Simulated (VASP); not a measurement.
# N2 in VASP: single point with PBE+D3(BJ)

Aim: the single point of N2 with PBE+D3(BJ).

Program: VASP 6.6.1. These are calculated values, not measurements. Logs are shortened: lines on timing, memory, paths and dates and some standing lists are left out, and cuts for length are marked.

## (1) The cell of the first run

The cell holds a molecule in a box, 2 atoms: a = 8.060 Å, b = 8.060 Å, c = 22.113 Å, α = 90.00°, β = 90.00°, γ = 120.00°.

## (2) Single point, PBE+D3(BJ)

INCAR

```
PREC = Accurate
ENCUT = 1000
EDIFF = 1E-6
ISMEAR = 0
SIGMA = 0.1
LREAL = False
LASPH = True
NELM = 120
ALGO = Normal
ISIF = 2
LWAVE = False
LCHARG = False
LDIPOL = True
IDIPOL = 3
DIPOL = 0.5 0.5 0.694
GGA = PE
IVDW = 12
NBANDS = 12
GGA_COMPAT = False
NELMDL = -8
```

KPOINTS

```
Automatic mesh
0
Gamma
  3 3 1
```

POSCAR

```
N
1.0
    8.0601468051      0.0000000000      0.0000000000
   -4.0300734025      6.9802918914      0.0000000000
    0.0000000000      0.0000000000     22.1131764426
N
2
Direct
    0.1177175712      0.3585460423      0.6903773557
    0.2013733212      0.2861692966      0.6981189800
```

Potentials or basis: VASP PAW PBE potentials, release 64 (N_h).

On the command line:

```sh
$ cat potpaw_PBE.64/N_h/POTCAR > POTCAR
$ mpirun -np 1 vasp_std > vasp.out
```

OUTCAR:

```text
PREC = Accurate
   ENCUT = 1000
   EDIFF = 1E-6
   ISMEAR = 0
   LREAL = False
   LASPH = True
   NELM = 120
   ISIF = 2
   GGA = PE
   IVDW = 12
   NELMDL = -8
 IVDW          = 12

 ion  position               nearest neighbor table
   1  0.118  0.359  0.690-   2 1.10
   2  0.201  0.286  0.698-   1 1.10

  LATTYP: Found a hexagonal cell.
 ALAT       =     8.0601468051
 C/A-ratio  =     2.7435203077

  Lattice vectors:

 A1 = (   8.0601468051,   0.0000000000,   0.0000000000)
 A2 = (  -4.0300734025,   6.9802918914,   0.0000000000)
 A3 = (   0.0000000000,   0.0000000000,  22.1131764426)

Analysis of symmetry for initial positions (statically):
=====================================================================
 Subroutine PRICEL returns:
 Original cell was already a primitive cell.

 Routine SETGRP: Setting up the symmetry group for a
 hexagonal supercell.

 Subroutine GETGRP returns: Found  2 space group operations
 (whereof  1 operations were pure point group operations)
 out of a pool of 24 trial point group operations.

The static configuration has the point symmetry C_1 .
 The point group associated with its full space group is S_2 .

Analysis of symmetry for dynamics (positions and initial velocities):
=====================================================================
 Subroutine PRICEL returns:
 Original cell was already a primitive cell.

 Routine SETGRP: Setting up the symmetry group for a
 hexagonal supercell.

 Subroutine GETGRP returns: Found  2 space group operations
 (whereof  1 operations were pure point group operations)
 out of a pool of 24 trial point group operations.

The dynamic configuration has the point symmetry C_1 .
 The point group associated with its full space group is S_2 .

 Subroutine INISYM returns: Found  2 space group operations
 (whereof  1 operations are pure point group operations),
 and found     1 'primitive' translations

----------------------------------------------------------------------------------------

                                     Primitive cell

  volume of cell :    1244.1355

  direct lattice vectors                    reciprocal lattice vectors
     8.060146805  0.000000000  0.000000000     0.124067219  0.071630242  0.000000000
    -4.030073403  6.980291891  0.000000000     0.000000000  0.143260485  0.000000000
     0.000000000  0.000000000 22.113176443     0.000000000  0.000000000  0.045221907

  length of vectors
     8.060146805  8.060146805 22.113176443     0.143260485  0.143260485  0.045221907

  position of ions in fractional coordinates (direct lattice)
     0.117717571  0.358546042  0.690377356
     0.201373321  0.286169297  0.698118980

  ion indices of the primitive-cell ions
   primitive index   ion index
                 1           1
                 2           2

----------------------------------------------------------------------------------------

 KPOINTS: Automatic mesh

Automatic generation of k-mesh.
 Grid dimensions read from file:
 generate k-points for:    3    3    1

 Generating k-lattice:

  Cartesian coordinates                     Fractional coordinates (reciprocal lattice)
     0.041355740  0.023876747  0.000000000     0.333333333  0.000000000  0.000000000
     0.000000000  0.047753495  0.000000000     0.000000000  0.333333333  0.000000000
     0.000000000  0.000000000  0.045221907     0.000000000  0.000000000  1.000000000

  Length of vectors
     0.047753495  0.047753495  0.045221907

  Shift w.r.t. Gamma in fractional coordinates (k-lattice)
     0.000000000  0.000000000  0.000000000

 Subroutine IBZKPT returns following result:
 ===========================================

 Found      5 irreducible k-points:

 Following reciprocal coordinates:
            Coordinates               Weight
  0.000000  0.000000  0.000000      1.000000
  0.333333 -0.000000  0.000000      2.000000
  0.000000  0.333333  0.000000      2.000000
 -0.333333  0.333333  0.000000      2.000000
  0.333333  0.333333  0.000000      2.000000
   k-points           NKPTS =      5   k-points in BZ     NKDIM =      5   number of bands    NBANDS=     12
   number of dos      NEDOS =    301   number of ions     NIONS =      2
   total plane-waves  NPLWV = ******
   dimension x,y,z NGX =    84 NGY =   84 NGZ =  240
   dimension x,y,z NGXF=   168 NGYF=  168 NGZF=  480
   ions per type =               2
   NGX,Y,Z   is equivalent  to a cutoff of  17.33, 17.33, 18.04 a.u.
   NGXF,Y,Z  is equivalent  to a cutoff of  34.65, 34.65, 36.09 a.u.
 SYSTEM =  unknown system
   PREC   = accura    normal or accurate (medium, high low for compatibility)
   ISTART =      0    job   : 0-new  1-cont  2-samecut
   ICHARG =      2    charge: 1-file 2-atom 10-const
   ISPIN  =      1    spin polarized calculation?
   LNONCOLLINEAR =      F non collinear calculations
   LSORBIT =      F    spin-orbit coupling
   LASPH  =      T    aspherical Exc in radial PAW
   ENCUT  = 1000.0 eV  73.50 Ry    8.57 a.u.  20.78 20.78 57.02*2*pi/ulx,y,z
   NELM   =    120;   NELMIN=  2; NELMDL= -8     # of ELM steps
   EDIFF  = 0.1E-05   stopping-criterion for ELM
   LREAL  =      F    real-space projection
   EDIFFG = 0.1E-04   stopping-criterion for IOM
   NSW    =      0    number of steps for IOM
   IBRION =     -1    ionic relax: 0-MD 1-quasi-New 2-CG
   NFREE  =      0    steps in history (QN), initial steepest desc. (CG)
   ISIF   =      2    stress and relaxation
   ISYM   =      2    0-nonsym 1-usesym 2-fastsym
   POTIM  = 0.5000    time-step for ionic-motion
   TEBEG  =    0.0;   TEEND  =   0.0 temperature during run
   PSTRESS=    0.0 pullay stress
   NELECT =      10.0000    total number of electrons
   NUPDOWN=      -1.0000    fix difference up-down
   EMIN   =  10.00;   EMAX   =-10.00  energy-range for DOS
   EFERMI =   0.00;   METHOD = LEGACY
   ISMEAR =     0;   SIGMA  =   0.10  broadening in eV -4-tet -1-fermi 0-gaus
   EFERMI_NEDOS =   21; number of points for ismear=-14 and -15
   IALGO  =     38    algorithm
   IMIX   =      4    mixing-type and parameters
     AMIX     =   0.40;   BMIX     =  1.00
     AMIX_MAG =   1.60;   BMIX_MAG =  1.00
  volume/ion in A,a.u.               =     622.07      4197.92
  Fermi-wavevector in a.u.,A,eV,Ry     =   0.327933  0.619704  1.463175  0.107540
  Thomas-Fermi vector in A             =   1.221087
   LORBIT       =      0    0 simple, 1 ext, 2 COOP (PROOUT), +10 PAW based schemes
   GGA     = PE    functional components
   LHFCALC =     F    Hartree Fock is set to
   AEXX    =    0.0000 exact exchange contribution
   IVDW    =    12    specifies the selected vdW correction
   LEPSILON=     F    determine dielectric tensor
   LRPA    =     F    only Hartree local field effects (RPA)
 non-spin polarized calculation
 Gauss-broadening in eV      SIGMA  =   0.10
  energy-cutoff  :     1000.00
  volume of cell :     1244.14
 maximum number of plane-waves:     89356
   NGX = 41   NGY = 41   NGZ =115

 dipolmoment           0.000000      0.000000     -0.000000 electrons x Angstroem

 number of electron      10.0000000 magnetization

 dipolmoment           0.000000      0.000000      0.000000 electrons x Angstroem

 Free energy of the ion-electron system (eV)
  ---------------------------------------------------
  ext. energy  EPLUGINS =         0.00000000
  ---------------------------------------------------
  free energy    TOTEN  =       -16.82153373 eV

  energy without entropy =      -16.82153373  energy(sigma->0) =      -16.82153373

 E-fermi :  -9.5592     XC(G=0):  -0.4817

 val. band max:      -10.0990164658   @ k =   0.3333   0.3333   0.0000
 cond. band min:      -1.8699869257   @ k =   0.3333  -0.0000   0.0000
 fundamental gap:      8.2290295401
 Fermi energy:        -9.5592224320

 k-point     1 :       0.0000    0.0000    0.0000
  band No.  band energies     occupation
      1     -28.0355      2.00000
      2     -13.3939      2.00000
      3     -11.4355      2.00000
      4     -11.4350      2.00000
      5     -10.1000      2.00000
      6      -1.8695      0.00000
      7      -1.8614      0.00000
      8      -0.2757      0.00000
      9       0.2373      0.00000
     10       0.2631      0.00000
     11       1.0431      0.00000
     12       1.1954      0.00000

 k-point     2 :       0.3333   -0.0000    0.0000
  band No.  band energies     occupation
      1     -28.0355      2.00000
      2     -13.3940      2.00000
      3     -11.4355      2.00000
      4     -11.4352      2.00000
      5     -10.0994      2.00000
      6      -1.8700      0.00000
      7      -1.8627      0.00000
      8       0.0464      0.00000
      9       0.5733      0.00000
     10       0.6018      0.00000
     11       1.0107      0.00000
     12       1.3595      0.00000

 k-point     3 :       0.0000    0.3333    0.0000
  band No.  band energies     occupation
      1     -28.0355      2.00000
      2     -13.3940      2.00000
      3     -11.4355      2.00000
      4     -11.4352      2.00000
      5     -10.0995      2.00000
      6      -1.8683      0.00000
      7      -1.8621      0.00000
      8       0.0475      0.00000
      9       0.5725      0.00000
     10       0.6019      0.00000
     11       1.0117      0.00000
     12       1.3591      0.00000

 k-point     4 :      -0.3333    0.3333    0.0000
  band No.  band energies     occupation
      1     -28.0355      2.00000
      2     -13.3941      2.00000
      3     -11.4355      2.00000
      4     -11.4351      2.00000
      5     -10.0991      2.00000
      6      -1.8670      0.00000
      7      -1.8574      0.00000
      8       0.0284      0.00000
      9       0.5807      0.00000
     10       0.6003      0.00000
     11       0.9576      0.00000
     12       1.3643      0.00000

 k-point     5 :       0.3333    0.3333    0.0000
  band No.  band energies     occupation
      1     -28.0355      2.00000
      2     -13.3941      2.00000
      3     -11.4355      2.00000
      4     -11.4352      2.00000
      5     -10.0990      2.00000
      6      -1.8664      0.00000
      7      -1.8621      0.00000
      8       0.6367      0.00000
      9       0.6960      0.00000
     10       0.7029      0.00000
     11       1.1074      0.00000
     12       1.2770      0.00000

------------------------ aborting loop because EDIFF is reached ----------------------------------------

 vacuum level on the upper side and lower side of the slab       (xc-potential included)        -0.005        -0.005

 Edisp (eV)   -0.01251

 E8    (eV) :    -0.0035

  FORCE on cell =-STRESS in cart. coord.  units (eV):
  Direction    XX          YY          ZZ          XY          YZ          ZX
  --------------------------------------------------------------------------------------
  -------------------------------------------------------------------------------------
  Total      -0.11372    -0.04139    -0.01560     0.05240     0.00913    -0.01748
  in kB      -0.14644    -0.05330    -0.02009     0.06749     0.01176    -0.02252
  external pressure =       -0.07 kB  Pullay stress =        0.00 kB

 VOLUME and BASIS-vectors are now :
 -----------------------------------------------------------------------------
  energy-cutoff  :     1000.00
  volume of cell :     1244.14
      direct lattice vectors                 reciprocal lattice vectors
     8.060146805  0.000000000  0.000000000     0.124067219  0.071630242  0.000000000
    -4.030073403  6.980291891  0.000000000     0.000000000  0.143260485  0.000000000
     0.000000000  0.000000000 22.113176443     0.000000000  0.000000000  0.045221907

 POSITION                                       TOTAL-FORCE (eV/Angst)
 -----------------------------------------------------------------------------------
     -0.49615      2.50276     15.26644         0.102226     -0.053410      0.017816
      0.46982      1.99755     15.43763        -0.102226      0.053410     -0.017816
 -----------------------------------------------------------------------------------
    total drift:                                0.000003     -0.000001     -0.000004

  FREE ENERGIE OF THE ION-ELECTRON SYSTEM (eV)
  ---------------------------------------------------
  free  energy   TOTEN  =       -16.8340398701 eV

  energy  without entropy=      -16.8340398701  energy(sigma->0) =      -16.83403987

 vacuum level on the upper side and lower side of the slab         0.126         0.126
```

It took 5.3 min on 1 thread of Intel Xeon 6975P-C (Granite Rapids), shared host; peak memory 2.3 GiB.

What came out:

```
Free energy                     : -16.8340 eV
Largest force                   : 0.117 eV/Å
Gap between the frontier levels : 8.23 eV
Dispersion energy per atom      : -0.006 eV
```

Forces in eV/Å, atoms in the order of the input:
```
N    0.102 -0.053  0.018
N   -0.102  0.053 -0.018
```
